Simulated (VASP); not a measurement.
# OsClF in VASP: further runs

OsClF is run at these levels: LDA, PBEsol; tasks: single point.

Program: VASP 6.6.1. These are calculated values, not measurements. Logs are shortened: lines on timing, memory, paths and dates and some standing lists are left out, and cuts for length are marked.

## 1. The cell of the first run

The cell holds a slab with vacuum, 3 atoms: a = 3.416 Å, b = 3.416 Å, c = 29.015 Å, α = 90.00°, β = 90.00°, γ = 120.00°.

## 2. Single point, LDA

Contents of INCAR:

```
SYSTEM = OsClF
ALGO = Normal
DIPOL = 0.5 0.5 0.310
EDIFF = 1E-6
ENCUT = 520
IDIPOL = 3
ISIF = 2
ISMEAR = -1
LASPH = .TRUE.
LCHARG = .FALSE.
LDIPOL = .TRUE.
LREAL = .FALSE.
LWAVE = .FALSE.
NBANDS = 18
NELM = 80
PREC = Accurate
SIGMA = 0.02
```

Contents of KPOINTS:

```
k-points
0
G
  12 12 1
  0 0 0
```

Contents of POSCAR:

```
OsClF
1.0
    3.4157038835      0.0000000000      0.0000000000
   -1.7078519417      2.9580863349      0.0000000000
    0.0000000000      0.0000000000     29.0149698496
Os F Cl
1 1 1
Direct
    0.0000000000      0.0000000000      0.3103248375
    0.3333333333      0.6666666667      0.3455713128
    0.6666666667      0.3333333333      0.2746579789
```

Potentials or basis: VASP PAW LDA potentials, release 64 (Os, F, Cl).

Command:

```bash
$ cat potpaw_LDA.64/Os/POTCAR potpaw_LDA.64/F/POTCAR potpaw_LDA.64/Cl/POTCAR > POTCAR
$ mpirun -np 1 vasp_std > vasp.out
```

OUTCAR:

```text
SYSTEM = OsClF
   EDIFF = 1E-6
   ENCUT = 520
   ISIF = 2
   ISMEAR = -1
   LASPH = .TRUE.
   LREAL = .FALSE.
   NELM = 80
   PREC = Accurate

 ion  position               nearest neighbor table
   1  0.000  0.000  0.310-   2 2.22   2 2.22   2 2.22   3 2.23   3 2.23   3 2.23
   2  0.333  0.667  0.346-   1 2.22   1 2.22   1 2.22
   3  0.667  0.333  0.275-   1 2.23   1 2.23   1 2.23

  LATTYP: Found a hexagonal cell.
 ALAT       =     3.4157038835
 C/A-ratio  =     8.4945799868

  Lattice vectors:

 A1 = (   3.4157038835,   0.0000000000,   0.0000000000)
 A2 = (  -1.7078519417,   2.9580863349,   0.0000000000)
 A3 = (   0.0000000000,   0.0000000000,  29.0149698496)

Analysis of symmetry for initial positions (statically):
=====================================================================
 Subroutine PRICEL returns:
 Original cell was already a primitive cell.

 Routine SETGRP: Setting up the symmetry group for a
 hexagonal supercell.

 Subroutine GETGRP returns: Found  6 space group operations
 (whereof  6 operations were pure point group operations)
 out of a pool of 24 trial point group operations.

The static configuration has the point symmetry C_3v.

Analysis of symmetry for dynamics (positions and initial velocities):
=====================================================================
 Subroutine PRICEL returns:
 Original cell was already a primitive cell.

 Routine SETGRP: Setting up the symmetry group for a
 hexagonal supercell.

 Subroutine GETGRP returns: Found  6 space group operations
 (whereof  6 operations were pure point group operations)
 out of a pool of 24 trial point group operations.

The dynamic configuration has the point symmetry C_3v.

 Subroutine INISYM returns: Found  6 space group operations
 (whereof  6 operations are pure point group operations),
 and found     1 'primitive' translations

----------------------------------------------------------------------------------------

                                     Primitive cell

  volume of cell :     293.1657

  direct lattice vectors                    reciprocal lattice vectors
     3.415703883  0.000000000  0.000000000     0.292765425  0.169028197  0.000000000
    -1.707851942  2.958086335  0.000000000     0.000000000  0.338056394  0.000000000
     0.000000000  0.000000000 29.014969850     0.000000000  0.000000000  0.034464968

  length of vectors
     3.415703883  3.415703883 29.014969850     0.338056394  0.338056394  0.034464968

  position of ions in fractional coordinates (direct lattice)
     0.000000000  0.000000000  0.310324837
     0.333333333  0.666666667  0.345571313
     0.666666667  0.333333333  0.274657979

  ion indices of the primitive-cell ions
   primitive index   ion index
                 1           1
                 2           2
                 3           3

----------------------------------------------------------------------------------------

 KPOINTS: k-points

Automatic generation of k-mesh.
 Grid dimensions read from file:
 generate k-points for:   12   12    1

 Generating k-lattice:

  Cartesian coordinates                     Fractional coordinates (reciprocal lattice)
     0.024397119  0.014085683  0.000000000     0.083333333  0.000000000  0.000000000
     0.000000000  0.028171366  0.000000000     0.000000000  0.083333333  0.000000000
     0.000000000  0.000000000  0.034464968     0.000000000  0.000000000  1.000000000

  Length of vectors
     0.028171366  0.028171366  0.034464968

  Shift w.r.t. Gamma in fractional coordinates (k-lattice)
     0.000000000  0.000000000  0.000000000

 Subroutine IBZKPT returns following result:
 ===========================================

 Found     19 irreducible k-points:

 Following reciprocal coordinates:
            Coordinates               Weight
  0.000000  0.000000  0.000000      1.000000
  0.083333 -0.000000  0.000000      6.000000
  0.166667  0.000000  0.000000      6.000000
  0.250000 -0.000000  0.000000      6.000000
  0.333333 -0.000000  0.000000      6.000000
  0.416667 -0.000000  0.000000      6.000000
[... 11 lines left out ...]
  0.333333  0.250000  0.000000     12.000000
  0.333333  0.333333  0.000000      2.000000
   k-points           NKPTS =     19   k-points in BZ     NKDIM =     19   number of bands    NBANDS=     18
   number of dos      NEDOS =    301   number of ions     NIONS =      3
   total plane-waves  NPLWV = 169344
   dimension x,y,z NGX =    28 NGY =   28 NGZ =  216
   dimension x,y,z NGXF=    56 NGYF=   56 NGZF=  432
   ions per type =               1   1   1
   NGX,Y,Z   is equivalent  to a cutoff of  13.63, 13.63, 12.38 a.u.
   NGXF,Y,Z  is equivalent  to a cutoff of  27.26, 27.26, 24.75 a.u.
 SYSTEM =  OsClF
   PREC   = accura    normal or accurate (medium, high low for compatibility)
   ISTART =      0    job   : 0-new  1-cont  2-samecut
   ICHARG =      2    charge: 1-file 2-atom 10-const
   ISPIN  =      1    spin polarized calculation?
   LNONCOLLINEAR =      F non collinear calculations
   LSORBIT =      F    spin-orbit coupling
   LASPH  =      T    aspherical Exc in radial PAW
   ENCUT  =  520.0 eV  38.22 Ry    6.18 a.u.   6.35  6.35 53.95*2*pi/ulx,y,z
   NELM   =     80;   NELMIN=  2; NELMDL= -5     # of ELM steps
   EDIFF  = 0.1E-05   stopping-criterion for ELM
   LREAL  =      F    real-space projection
   EDIFFG = 0.1E-04   stopping-criterion for IOM
   NSW    =      0    number of steps for IOM
   IBRION =     -1    ionic relax: 0-MD 1-quasi-New 2-CG
   NFREE  =      0    steps in history (QN), initial steepest desc. (CG)
   ISIF   =      2    stress and relaxation
   ISYM   =      2    0-nonsym 1-usesym 2-fastsym
   POTIM  = 0.5000    time-step for ionic-motion
   TEBEG  =    0.0;   TEEND  =   0.0 temperature during run
   PSTRESS=    0.0 pullay stress
   NELECT =      22.0000    total number of electrons
   NUPDOWN=      -1.0000    fix difference up-down
   EMIN   =  10.00;   EMAX   =-10.00  energy-range for DOS
   EFERMI =   0.00;   METHOD = LEGACY
   ISMEAR =    -1;   SIGMA  =   0.02  broadening in eV -4-tet -1-fermi 0-gaus
   EFERMI_NEDOS =   21; number of points for ismear=-14 and -15
   IALGO  =     38    algorithm
   IMIX   =      4    mixing-type and parameters
     AMIX     =   0.40;   BMIX     =  1.00
     AMIX_MAG =   1.60;   BMIX_MAG =  1.00
  volume/ion in A,a.u.               =      97.72       659.46
  Fermi-wavevector in a.u.,A,eV,Ry     =   0.690523  1.304899  6.487553  0.476822
  Thomas-Fermi vector in A             =   1.771915
   LORBIT       =      0    0 simple, 1 ext, 2 COOP (PROOUT), +10 PAW based schemes
   GGA     = CA    functional components
   LHFCALC =     F    Hartree Fock is set to
   AEXX    =    0.0000 exact exchange contribution
   IVDW    =     0    specifies the selected vdW correction
   LEPSILON=     F    determine dielectric tensor
   LRPA    =     F    only Hartree local field effects (RPA)
 non-spin polarized calculation
  energy-cutoff  :      520.00
  volume of cell :      293.17
 maximum number of plane-waves:      7943
 NGX is ok and might be reduce to    28
   NGX = 13   NGY = 13   NGZ =107

 dipolmoment           0.000000      0.000000     -0.000000 electrons x Angstroem

 number of electron      22.0000001 magnetization

 dipolmoment           0.000000      0.000000      0.074921 electrons x Angstroem

 Free energy of the ion-electron system (eV)
  ---------------------------------------------------
  ext. energy  EPLUGINS =         0.00000000
  ---------------------------------------------------
  free energy    TOTEN  =       -17.51335529 eV

  energy without entropy =      -17.51335529  energy(sigma->0) =      -17.51335529

 E-fermi :  -2.9938     XC(G=0):  -2.0777

 val. band max:       -3.4393536953   @ k =   0.0833   0.0833   0.0000
 cond. band min:      -2.0971939364   @ k =   0.2500   0.1667   0.0000
 fundamental gap:      1.3421597590
 Fermi energy:        -2.9937556765

 k-point     1 :       0.0000    0.0000    0.0000
  band No.  band energies     occupation
      1     -27.6717      2.00000
      2     -21.9806      2.00000
      3     -11.5272      2.00000
      4     -11.5272      2.00000
      5     -11.3233      2.00000
      6      -8.6921      2.00000
[... 10 lines left out ...]
     17       1.4935      0.00000
     18       2.0074      0.00000

 k-point     2 :       0.0833   -0.0000    0.0000
  band No.  band energies     occupation
      1     -27.6601      2.00000
      2     -21.9554      2.00000
      3     -11.5418      2.00000
      4     -11.4703      2.00000
      5     -11.2567      2.00000
      6      -8.9449      2.00000
[... 10 lines left out ...]
     17       1.7468      0.00000
     18       2.1504      0.00000

 k-point     3 :       0.1667    0.0000    0.0000
  band No.  band energies     occupation
      1     -27.6294      2.00000
      2     -21.8814      2.00000
      3     -11.5525      2.00000
      4     -11.3123      2.00000
      5     -11.1321      2.00000
      6      -9.4483      2.00000
[... 10 lines left out ...]
     17       2.2688      0.00000
     18       2.5831      0.00000

 k-point     4 :       0.2500   -0.0000    0.0000
  band No.  band energies     occupation
      1     -27.5904      2.00000
      2     -21.7674      2.00000
      3     -11.6295      2.00000
      4     -11.0915      2.00000
      5     -11.0496      2.00000
      6      -9.7604      2.00000
[... 270 lines left out ...]
      4     -11.1116      2.00000
      5     -10.7522      2.00000
      6      -9.7886      2.00000
[... 10 lines left out ...]
     17       4.4340      0.00000
     18       4.8598      0.00000

 k-point    18 :       0.3333    0.2500    0.0000
  band No.  band energies     occupation
      1     -27.5118      2.00000
      2     -21.4327      2.00000
      3     -11.8333      2.00000
      4     -11.1962      2.00000
      5     -10.7013      2.00000
      6      -9.6850      2.00000
[... 10 lines left out ...]
     17       4.9582      0.00000
     18       5.4311      0.00000

 k-point    19 :       0.3333    0.3333    0.0000
  band No.  band energies     occupation
      1     -27.5076      2.00000
      2     -21.4111      2.00000
      3     -11.5226      2.00000
      4     -11.5110      2.00000
      5     -10.7873      2.00000
      6      -9.4320      2.00000
[... 10 lines left out ...]
     17       5.1807      0.00000
     18       6.0822      0.00000

------------------------ aborting loop because EDIFF is reached ----------------------------------------

 vacuum level on the upper side and lower side of the slab       (xc-potential included)         0.651        -0.666

  FORCE on cell =-STRESS in cart. coord.  units (eV):
  Direction    XX          YY          ZZ          XY          YZ          ZX
  --------------------------------------------------------------------------------------
  -------------------------------------------------------------------------------------
  Total        0.5164492      0.5164492      0.2747291      0.0000000      0.0000000     -0.0000000
  in kB        2.8224420      2.8224420      1.5014196      0.0000000      0.0000000     -0.0000000
  external PRESSURE =       2.3821012 kB  Pullay stress =       0.0000000 kB

 VOLUME and BASIS-vectors are now :
 -----------------------------------------------------------------------------
  energy-cutoff  :      520.00
  volume of cell :      293.17
      direct lattice vectors                 reciprocal lattice vectors
     3.415703883  0.000000000  0.000000000     0.292765425  0.169028197  0.000000000
    -1.707851942  2.958086335  0.000000000     0.000000000  0.338056394  0.000000000
     0.000000000  0.000000000 29.014969850     0.000000000  0.000000000  0.034464968

 POSITION                                       TOTAL-FORCE (eV/Angst)
 -----------------------------------------------------------------------------------
      0.00000      0.00000      9.00407         0.000000     -0.000000      0.184529
     -0.00000      1.97206     10.02674        -0.000000      0.000000      0.076571
      1.70785      0.98603      7.96919         0.000000      0.000000     -0.261100
 -----------------------------------------------------------------------------------
    total drift:                                0.000000     -0.000001      0.001401

  FREE ENERGIE OF THE ION-ELECTRON SYSTEM (eV)
  ---------------------------------------------------
  free  energy   TOTEN  =       -17.5133552928 eV

  energy  without entropy=      -17.5133552928  energy(sigma->0) =      -17.51335529

 vacuum level on the upper side and lower side of the slab         2.244         0.903
```

Wall time 3.8 min (1 thread of Intel Xeon 8259CL, shared host); peak memory 0.38 GiB.

What came out:

| Item | Value |
| --- | --- |
| Free energy | -17.5134 eV |
| Largest force | 0.261 eV/Å |
| Band gap on the k mesh | 1.34 eV (least direct gap 1.75 eV) |

Forces on the atoms (eV/Å):
```
Os   0.000  0.000  0.185
F    0.000  0.000  0.077
Cl   0.000  0.000 -0.261
```

Caveat: spin-orbit coupling is left out, which moves the levels of the heavy elements.

## 3. Single point, PBEsol

This run uses another cell than the first one.

Contents of INCAR:

```
SYSTEM = OsClF
ALGO     = Normal         ! electronic algorithm
DIPOL    = 0.5 0.5 0.310
EDIFF    = 1E-6           ! SCF threshold, eV
ENCUT    = 520            ! plane-wave cutoff, eV
GGA      = PS             ! functional
IDIPOL   = 3            
ISIF     = 2              ! what is computed and relaxed
ISMEAR   = -1             ! smearing method
LASPH    = .True.         ! aspherical terms in the spheres
LCHARG   = .False.        ! write CHGCAR
LDIPOL   = .True.       
LREAL    = .False.        ! projectors in reciprocal space
LWAVE    = .False.        ! write WAVECAR
NBANDS   = 18             ! bands
NELM     = 80             ! most SCF steps
PREC     = Accurate       ! precision mode
SIGMA    = 0.02           ! smearing width, eV
```

Contents of KPOINTS:

```
k-points
0
Gamma
  12 12 1
  0 0 0
```

Contents of POSCAR:

```
OsClF
1.0
    3.4382460279      0.0000000000      0.0000000000
   -1.7191230139      2.9776084046      0.0000000000
    0.0000000000      0.0000000000     29.0149698496
Os F Cl
1 1 1
Direct
    0.0000000000      0.0000000000      0.3100593625
    0.3333333333      0.6666666667      0.3464044997
    0.6666666667      0.3333333333      0.2740902670
```

Potentials or basis: VASP PAW PBE potentials, release 64 (Os, F, Cl).

Command:

```bash
$ cat potpaw_PBE.64/Os/POTCAR potpaw_PBE.64/F/POTCAR potpaw_PBE.64/Cl/POTCAR > POTCAR
$ mpirun -np 1 vasp_std > vasp.out
```

Run time: 3.9 min. Hardware: 1 thread of Intel Xeon 8259CL, shared host; peak memory 0.48 GiB.

It converged, with:

```
Free energy            : -16.4091 eV
Largest force          : 0.229 eV/Å
Band gap on the k mesh : 1.38 eV (least direct gap 1.75 eV)
```

Forces on the atoms (eV/Å):
```
Os   0.000  0.000  0.189
F    0.000  0.000  0.040
Cl   0.000  0.000 -0.229
```

Levels at points of the mesh, in eV from the valence-band top:
| k point | band 7 | band 8 | band 9 | band 10 | band 11 | band 12 | band 13 | band 14 | band 15 | band 16 |
| --- | --- | --- | --- | --- | --- | --- | --- | --- | --- | --- |
| (0.00, 0.00, 0.00) | -5.12 | -4.99 | -1.47 | -1.47 | -0.07 | 2.57 | 2.57 | 2.71 | 4.05 | 4.42 |
| (0.50, 0.00, 0.00) | -5.94 | -5.24 | -1.26 | -0.51 | -0.40 | 1.40 | 2.36 | 4.93 | 6.20 | 7.76 |

Caveat: the PAW data sets were made with another functional, which shifts forces and pressure a little; spin-orbit coupling is left out, which moves the levels of the heavy elements.
